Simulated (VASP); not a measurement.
# Se (P3_121) in VASP: further runs

Runs on Se. Level: PBE. Tasks: single point, relaxation of cell and atoms.

Program: VASP 6.6.1. These are calculated values, not measurements. Logs are shortened: lines on timing, memory, paths and dates and some standing lists are left out, and cuts for length are marked.

## (1) The cell of the first run

The structure is trigonal, space group P3_121 (No. 152). The conventional cell has a = 4.524 Å, b = 4.524 Å, c = 5.044 Å, α = 90.00°, β = 90.00°, γ = 120.00°. Within 3.2 Å of Se (site symmetry 2) lie 2 Se at 2.40 Å.

## (2) Single point, PBE

Contents of INCAR:

```
PREC = Accurate
ENCUT = 500
EDIFF = 1E-6
ISMEAR = 0
SIGMA = 0.02
LREAL = False
LASPH = True
NELM = 120
ALGO = Normal
ISIF = 2
LWAVE = False
LCHARG = False
GGA = PE
NBANDS = 16
GGA_COMPAT = False
```

Contents of KPOINTS:

```
regular mesh
0
Gamma
  7 7 5
```

Contents of POSCAR:

```
Se
1.0
    4.5242866093      0.0000000000      0.0000000000
   -2.2621433046      3.9181471376      0.0000000000
    0.0000000000      0.0000000000      5.0442297594
Se
3
Direct
    0.2186532760      0.0000000000      0.3333333333
    0.0000000000      0.2186532760      0.6666666667
    0.7813467240      0.7813467240      0.0000000000
```

Potentials or basis: VASP PAW PBE potentials, release 64 (Se).

Run with:

```console
$ cat potpaw_PBE.64/Se/POTCAR > POTCAR
$ mpirun -np 1 vasp_std > vasp.out
```

OUTCAR:

```text
PREC = Accurate
   ENCUT = 500
   EDIFF = 1E-6
   ISMEAR = 0
   LREAL = False
   LASPH = True
   NELM = 120
   ISIF = 2
   GGA = PE

 ion  position               nearest neighbor table
   1  0.219  0.000  0.333-   3 2.40   2 2.40
   2  0.000  0.219  0.667-   3 2.40   1 2.40
   3  0.781  0.781  0.000-   2 2.40   1 2.40

  LATTYP: Found a hexagonal cell.
 ALAT       =     4.5242866093
 C/A-ratio  =     1.1149226817

  Lattice vectors:

 A1 = (   4.5242866093,   0.0000000000,   0.0000000000)
 A2 = (  -2.2621433046,   3.9181471376,   0.0000000000)
 A3 = (   0.0000000000,   0.0000000000,   5.0442297594)

Analysis of symmetry for initial positions (statically):
=====================================================================
 Subroutine PRICEL returns:
 Original cell was already a primitive cell.

 Routine SETGRP: Setting up the symmetry group for a
 hexagonal supercell.

 Subroutine GETGRP returns: Found  6 space group operations
 (whereof  2 operations were pure point group operations)
 out of a pool of 24 trial point group operations.

The static configuration has the point symmetry C_2 .
 The point group associated with its full space group is D_3 .

Analysis of symmetry for dynamics (positions and initial velocities):
=====================================================================
 Subroutine PRICEL returns:
 Original cell was already a primitive cell.

 Routine SETGRP: Setting up the symmetry group for a
 hexagonal supercell.

 Subroutine GETGRP returns: Found  6 space group operations
 (whereof  2 operations were pure point group operations)
 out of a pool of 24 trial point group operations.

The dynamic configuration has the point symmetry C_2 .
 The point group associated with its full space group is D_3 .

 Subroutine INISYM returns: Found  6 space group operations
 (whereof  2 operations are pure point group operations),
 and found     1 'primitive' translations

----------------------------------------------------------------------------------------

                                     Primitive cell

  volume of cell :      89.4182

  direct lattice vectors                    reciprocal lattice vectors
     4.524286609  0.000000000  0.000000000     0.221029322  0.127611338  0.000000000
    -2.262143305  3.918147138  0.000000000     0.000000000  0.255222677  0.000000000
     0.000000000  0.000000000  5.044229759     0.000000000  0.000000000  0.198246323

  length of vectors
     4.524286609  4.524286609  5.044229759     0.255222677  0.255222677  0.198246323

  position of ions in fractional coordinates (direct lattice)
     0.218653276  0.000000000  0.333333333
     1.000000000  0.218653276  0.666666667
     0.781346724  0.781346724  0.000000000

  ion indices of the primitive-cell ions
   primitive index   ion index
                 1           1
                 2           2
                 3           3

----------------------------------------------------------------------------------------

 KPOINTS: regular mesh

Automatic generation of k-mesh.
 Grid dimensions read from file:
 generate k-points for:    7    7    5

 Generating k-lattice:

  Cartesian coordinates                     Fractional coordinates (reciprocal lattice)
     0.031575617  0.018230191  0.000000000     0.142857143 -0.000000000  0.000000000
     0.000000000  0.036460382  0.000000000     0.000000000  0.142857143  0.000000000
     0.000000000  0.000000000  0.039649265     0.000000000  0.000000000  0.200000000

  Length of vectors
     0.036460382  0.036460382  0.039649265

  Shift w.r.t. Gamma in fractional coordinates (k-lattice)
     0.000000000  0.000000000  0.000000000

 Subroutine IBZKPT returns following result:
 ===========================================

 Found     32 irreducible k-points:

 Following reciprocal coordinates:
            Coordinates               Weight
  0.000000  0.000000  0.000000      1.000000
  0.142857  0.000000  0.000000      6.000000
  0.285714  0.000000  0.000000      6.000000
  0.428571  0.000000  0.000000      6.000000
  0.142857  0.142857  0.000000      6.000000
  0.285714  0.142857  0.000000     12.000000
[... 16 lines left out ...]
  0.000000  0.142857  0.400000      6.000000
  0.285714  0.000000  0.400000      6.000000
 [... further k-points ...]
   k-points           NKPTS =     32   k-points in BZ     NKDIM =     32   number of bands    NBANDS=     16
   number of dos      NEDOS =    301   number of ions     NIONS =      3
   total plane-waves  NPLWV =  51840
   dimension x,y,z NGX =    36 NGY =   36 NGZ =   40
   dimension x,y,z NGXF=    72 NGYF=   72 NGZF=   80
   ions per type =               3
   NGX,Y,Z   is equivalent  to a cutoff of  13.23, 13.23, 13.18 a.u.
   NGXF,Y,Z  is equivalent  to a cutoff of  26.46, 26.46, 26.37 a.u.
 SYSTEM =  unknown system
   PREC   = accura    normal or accurate (medium, high low for compatibility)
   ISTART =      0    job   : 0-new  1-cont  2-samecut
   ICHARG =      2    charge: 1-file 2-atom 10-const
   ISPIN  =      1    spin polarized calculation?
   LNONCOLLINEAR =      F non collinear calculations
   LSORBIT =      F    spin-orbit coupling
   LASPH  =      T    aspherical Exc in radial PAW
   ENCUT  =  500.0 eV  36.75 Ry    6.06 a.u.   8.25  8.25  9.20*2*pi/ulx,y,z
   NELM   =    120;   NELMIN=  2; NELMDL= -5     # of ELM steps
   EDIFF  = 0.1E-05   stopping-criterion for ELM
   LREAL  =      F    real-space projection
   EDIFFG = 0.1E-04   stopping-criterion for IOM
   NSW    =      0    number of steps for IOM
   IBRION =     -1    ionic relax: 0-MD 1-quasi-New 2-CG
   NFREE  =      0    steps in history (QN), initial steepest desc. (CG)
   ISIF   =      2    stress and relaxation
   ISYM   =      2    0-nonsym 1-usesym 2-fastsym
   POTIM  = 0.5000    time-step for ionic-motion
   TEBEG  =    0.0;   TEEND  =   0.0 temperature during run
   PSTRESS=    0.0 pullay stress
   NELECT =      18.0000    total number of electrons
   NUPDOWN=      -1.0000    fix difference up-down
   EMIN   =  10.00;   EMAX   =-10.00  energy-range for DOS
   EFERMI =   0.00;   METHOD = LEGACY
   ISMEAR =     0;   SIGMA  =   0.02  broadening in eV -4-tet -1-fermi 0-gaus
   EFERMI_NEDOS =   21; number of points for ismear=-14 and -15
   IALGO  =     38    algorithm
   IMIX   =      4    mixing-type and parameters
     AMIX     =   0.40;   BMIX     =  1.00
     AMIX_MAG =   1.60;   BMIX_MAG =  1.00
  volume/ion in A,a.u.               =      29.81       201.14
  Fermi-wavevector in a.u.,A,eV,Ry     =   0.959453  1.813104 12.524847  0.920550
  Thomas-Fermi vector in A             =   2.088651
   LORBIT       =      0    0 simple, 1 ext, 2 COOP (PROOUT), +10 PAW based schemes
   GGA     = PE    functional components
   LHFCALC =     F    Hartree Fock is set to
   AEXX    =    0.0000 exact exchange contribution
   IVDW    =     0    specifies the selected vdW correction
   LEPSILON=     F    determine dielectric tensor
   LRPA    =     F    only Hartree local field effects (RPA)
 non-spin polarized calculation
 Gauss-broadening in eV      SIGMA  =   0.02
  energy-cutoff  :      500.00
  volume of cell :       89.42
 maximum number of plane-waves:      2280
 NGX is ok and might be reduce to    36
   NGX = 17   NGY = 17   NGZ = 19

 number of electron      18.0000001 magnetization

 Free energy of the ion-electron system (eV)
  ---------------------------------------------------
  ext. energy  EPLUGINS =         0.00000000
  ---------------------------------------------------
  free energy    TOTEN  =       -10.51122217 eV

  energy without entropy =      -10.51122217  energy(sigma->0) =      -10.51122217

 E-fermi :   1.8889     XC(G=0):  -8.4227

 val. band max:        1.7694486743   @ k =   0.0000   0.4286   0.4000
 cond. band min:       3.2015586213   @ k =   0.0000   0.0000   0.4000
 fundamental gap:      1.4321099470
 Fermi energy:         1.8889367231

 k-point     1 :       0.0000    0.0000    0.0000
  band No.  band energies     occupation
      1     -13.5474      2.00000
      2      -9.7291      2.00000
      3      -9.7291      2.00000
      4      -1.8980      2.00000
      5      -1.8980      2.00000
      6      -1.5926      2.00000
[... 8 lines left out ...]
     15       8.4797      0.00000
     16      10.2665      0.00000

 k-point     2 :       0.1429    0.0000    0.0000
  band No.  band energies     occupation
      1     -13.4876      2.00000
      2      -9.7875      2.00000
      3      -9.7263      2.00000
      4      -2.2812      2.00000
      5      -2.0762      2.00000
      6      -1.4794      2.00000
[... 8 lines left out ...]
     15       8.9319      0.00000
     16      10.2361      0.00000

 k-point     3 :       0.2857    0.0000    0.0000
  band No.  band energies     occupation
      1     -13.3424      2.00000
      2      -9.9382      2.00000
      3      -9.7194      2.00000
      4      -2.7117      2.00000
      5      -2.3548      2.00000
      6      -1.4379      2.00000
[... 8 lines left out ...]
     15       9.9684      0.00000
     16      10.8201      0.00000

 k-point     4 :       0.4286    0.0000    0.0000
  band No.  band energies     occupation
      1     -13.2122      2.00000
      2     -10.0814      2.00000
      3      -9.7135      2.00000
      4      -2.8920      2.00000
      5      -2.5343      2.00000
      6      -1.3137      2.00000
[... 8 lines left out ...]
     15      10.9947      0.00000
     16      11.5694      0.00000

 k-point     5 :       0.1429    0.1429    0.0000
  band No.  band energies     occupation
      1     -13.3845      2.00000
      2      -9.8787      2.00000
      3      -9.7366      2.00000
      4      -2.5742      2.00000
      5      -2.3687      2.00000
      6      -1.3783      2.00000
[... 8 lines left out ...]
     15       9.5002      0.00000
     16      10.3836      0.00000

 k-point     6 :       0.2857    0.1429    0.0000
  band No.  band energies     occupation
      1     -13.2434      2.00000
      2     -10.0045      2.00000
      3      -9.7601      2.00000
      4      -2.8050      2.00000
      5      -2.5805      2.00000
      6      -1.2694      2.00000
[... 8 lines left out ...]
     15      10.3963      0.00000
     16      11.2393      0.00000

 k-point     7 :       0.4286    0.1429    0.0000
  band No.  band energies     occupation
      1     -13.1750      2.00000
      2     -10.0692      2.00000
      3      -9.7709      2.00000
      4      -2.8755      2.00000
      5      -2.6389      2.00000
      6      -1.1139      2.00000
[... 8 lines left out ...]
     15      10.6017      0.00000
     16      11.5024      0.00000

 k-point     8 :       0.2857    0.2857    0.0000
  band No.  band energies     occupation
      1     -13.1591      2.00000
      2      -9.9955      2.00000
      3      -9.8673      2.00000
      4      -2.8075      2.00000
      5      -2.7393      2.00000
      6      -0.9634      2.00000
[... 8 lines left out ...]
     15      10.1614      0.00000
     16      10.9880      0.00000

 k-point     9 :       0.0000    0.0000    0.2000
  band No.  band energies     occupation
      1     -13.3695      2.00000
      2     -10.9331      2.00000
      3      -8.5938      2.00000
      4      -2.3406      2.00000
      5      -1.6348      2.00000
      6      -1.5199      2.00000
[... 8 lines left out ...]
     15       8.9356      0.00000
     16       9.3360      0.00000
[... 172 lines left out ...]
 k-point    19 :       0.4286    0.1429    0.2000
  band No.  band energies     occupation
      1     -13.0102      2.00000
      2     -10.8766      2.00000
      3      -9.0956      2.00000
      4      -2.9980      2.00000
      5      -2.8660      2.00000
      6      -1.3963      2.00000
[... 8 lines left out ...]
     15      10.4048      0.00000
     16      11.1913      0.00000

 k-point    20 :       0.2857    0.2857    0.2000
  band No.  band energies     occupation
      1     -12.9948      2.00000
      2     -10.8704      2.00000
      3      -9.1208      2.00000
      4      -3.0308      2.00000
      5      -2.8859      2.00000
      6      -1.3592      2.00000
[... 8 lines left out ...]
     15      10.0083      0.00000
     16      11.1573      0.00000

 k-point    21 :       0.0000    0.0000    0.4000
  band No.  band energies     occupation
      1     -12.8461      2.00000
      2     -12.0114      2.00000
      3      -7.8390      2.00000
      4      -2.7699      2.00000
      5      -1.4462      2.00000
      6      -1.4012      2.00000
[... 8 lines left out ...]
     15       9.6920      0.00000
     16      10.0710      0.00000

 k-point    22 :       0.1429    0.0000    0.4000
  band No.  band energies     occupation
      1     -12.7951      2.00000
      2     -11.9722      2.00000
      3      -7.9796      2.00000
      4      -2.8837      2.00000
      5      -1.7666      2.00000
      6      -1.4265      2.00000
[... 8 lines left out ...]
     15       9.8056      0.00000
     16       9.8892      0.00000

 k-point    23 :       0.0000    0.1429    0.4000
  band No.  band energies     occupation
      1     -12.7942      2.00000
      2     -11.9739      2.00000
      3      -7.9752      2.00000
      4      -2.8982      2.00000
      5      -1.8098      2.00000
      6      -1.4311      2.00000
[... 8 lines left out ...]
     15       9.4238      0.00000
     16      10.1181      0.00000

 k-point    24 :       0.2857    0.0000    0.4000
  band No.  band energies     occupation
      1     -12.6738      2.00000
      2     -11.8781      2.00000
      3      -8.2960      2.00000
      4      -3.1681      2.00000
      5      -2.1835      2.00000
      6      -1.6986      2.00000
[... 8 lines left out ...]
     15       9.7719      0.00000
     16      10.1220      0.00000

 [... further k-points ...]

------------------------ aborting loop because EDIFF is reached ----------------------------------------

  FORCE on cell =-STRESS in cart. coord.  units (eV):
  Direction    XX          YY          ZZ          XY          YZ          ZX
  --------------------------------------------------------------------------------------
  -------------------------------------------------------------------------------------
  Total        0.0483806      0.0483806      0.0723555      0.0000000      0.0000000      0.0000000
  in kB        0.8668738      0.8668738      1.2964520      0.0000000      0.0000000      0.0000000
  external PRESSURE =       1.0100665 kB  Pullay stress =       0.0000000 kB

 VOLUME and BASIS-vectors are now :
 -----------------------------------------------------------------------------
  energy-cutoff  :      500.00
  volume of cell :       89.42
      direct lattice vectors                 reciprocal lattice vectors
     4.524286609  0.000000000  0.000000000     0.221029322  0.127611338  0.000000000
    -2.262143305  3.918147138  0.000000000     0.000000000  0.255222677  0.000000000
     0.000000000  0.000000000  5.044229759     0.000000000  0.000000000  0.198246323

 POSITION                                       TOTAL-FORCE (eV/Angst)
 -----------------------------------------------------------------------------------
      0.98925      0.00000      1.68141         0.027586      0.000000      0.000000
     -0.49463      0.85672      3.36282        -0.013793      0.023890     -0.000000
      1.76752      3.06143      0.00000        -0.013793     -0.023890     -0.000000
 -----------------------------------------------------------------------------------
    total drift:                                0.000000      0.000001     -0.000000

  FREE ENERGIE OF THE ION-ELECTRON SYSTEM (eV)
  ---------------------------------------------------
  free  energy   TOTEN  =       -10.5112221738 eV

  energy  without entropy=      -10.5112221738  energy(sigma->0) =      -10.51122217
```

It took 30 s on 1 thread of Intel Xeon Platinum 8375C at 2.90GHz (Ice Lake), shared host; peak memory 0.22 GiB.

Results:

```
Free energy            : -10.5112 eV
Pressure               : 0.1 GPa
Largest force          : 0.028 eV/Å
Band gap on the k mesh : 1.43 eV (least direct gap 1.55 eV)
```

Forces in eV/Å, atoms in the order of the input:
```
Se   0.028  0.000  0.000
Se  -0.014  0.024  0.000
Se  -0.014 -0.024  0.000
```

Levels at points of the mesh, in eV from the valence-band top:
```tsv
k point	band 5	band 6	band 7	band 8	band 9	band 10	band 11	band 12	band 13	band 14
(0.00, 0.00, 0.00)	-3.67	-3.36	-1.79	-1.79	-0.25	1.99	1.99	2.36	5.94	6.71
```

## (3) Relaxation of cell and atoms, PBE

This run uses another cell than the first one, of 27.26 Å³/atom.

Contents of INCAR:

```
PREC = Accurate ; ENCUT = 500
EDIFF = 1E-7 ; ISMEAR = 0
SIGMA = 0.02 ; LREAL = False
LASPH = True ; NELM = 120
ALGO = Normal ; ISIF = 3
LWAVE = False ; LCHARG = False
GGA = PE ; IBRION = 2
NSW = 80 ; EDIFFG = -0.01
GGA_COMPAT = False ; NELMIN = 4
```

Contents of KPOINTS:

```
Automatic mesh
0
Gamma
  7 7 5
```

Contents of POSCAR:

```
Se
1.0
    4.3662000000      0.0000000000      0.0000000000
   -2.1831000000      3.7812401180      0.0000000000
    0.0000000000      0.0000000000      4.9536000000
Se
3
Direct
    0.2254000000      0.0000000000      0.3333330000
    0.0000000000      0.2254000000      0.6666670000
    0.7746000000      0.7746000000      0.0000000000
```

Potentials or basis: VASP PAW PBE potentials, release 64 (Se).

Run with:

```console
$ cat potpaw_PBE.64/Se/POTCAR > POTCAR
$ mpirun -np 1 vasp_std > vasp.out
```

Wall time 3.1 min (1 thread of Intel Xeon Platinum 8375C at 2.90GHz (Ice Lake), shared host); peak memory 0.2 GiB.

It converged, with:

```yaml
Free_energy: -10.5108 eV
Relaxed_volume: 29.70 Å³/atom
Relaxed_cell: a = 4.515 Å, b = 4.515 Å, c = 5.047 Å, α = 90.00°, β = 90.00°, γ = 120.00°
Space_group_after_relaxing_to_0.1_Å: P3_121 (No. 152)
Energy_gained_by_relaxing: 13.5 meV/atom
Ionic_steps: 16
Pressure_after_relaxing: 0.0 GPa
Band_gap_on_the_k_mesh: 1.42 eV (least direct gap 1.55 eV)
```

The path:
```
step  energy change (eV)  largest force (eV/Å)  pressure (GPa)  volume (Å³)
   1              0.0000                0.4327            2.91        81.78
   2             -0.0048                0.5154           -2.12        87.77
   3             -0.0349                0.0941            0.10        84.78
   4             -0.0349                0.0847            0.15        84.72
   5             -0.0362                0.0649            0.13        85.00
   6             -0.0377                0.0147            0.09        85.68
   7             -0.0377                0.0076            0.09        85.77
   8             -0.0382                0.0187            0.02        86.14
   9             -0.0391                0.0518           -0.18        87.25
  10             -0.0388                0.1151           -0.51        89.48
  11             -0.0393                0.0738           -0.31        88.06
  12             -0.0394                0.0698           -0.28        88.12
  13             -0.0397                0.0572           -0.23        88.30
  14             -0.0402                0.0308           -0.12        88.67
  15             -0.0404                0.0256            0.12        89.41
  16             -0.0405                0.0016            0.02        89.10
```

Final structure:
```cif
data_structure
_symmetry_space_group_name_H-M 'P 1'
_symmetry_Int_Tables_number 1
_cell_length_a 4.5151
_cell_length_b 4.5151
_cell_length_c 5.0469
_cell_angle_alpha 90.000
_cell_angle_beta 90.000
_cell_angle_gamma 120.000
_cell_volume 89.10
loop_
_atom_site_label
_atom_site_type_symbol
_atom_site_fract_x
_atom_site_fract_y
_atom_site_fract_z
_atom_site_occupancy
Se1 Se 0.21948 0.00000 0.33333 1
Se2 Se 0.00000 0.21948 0.66667 1
Se3 Se 0.78052 0.78052 0.00000 1
```

Levels at points of the mesh, in eV from the valence-band top:
```csv
k point,band 7,band 8,band 9,band 10,band 11,band 12
"(0.00, 0.00, 0.00)",-1.79,-1.79,-0.26,1.97,1.97,2.34
```

A k mesh can miss the band edges. PBE usually gives volumes a little too large and moduli too small.
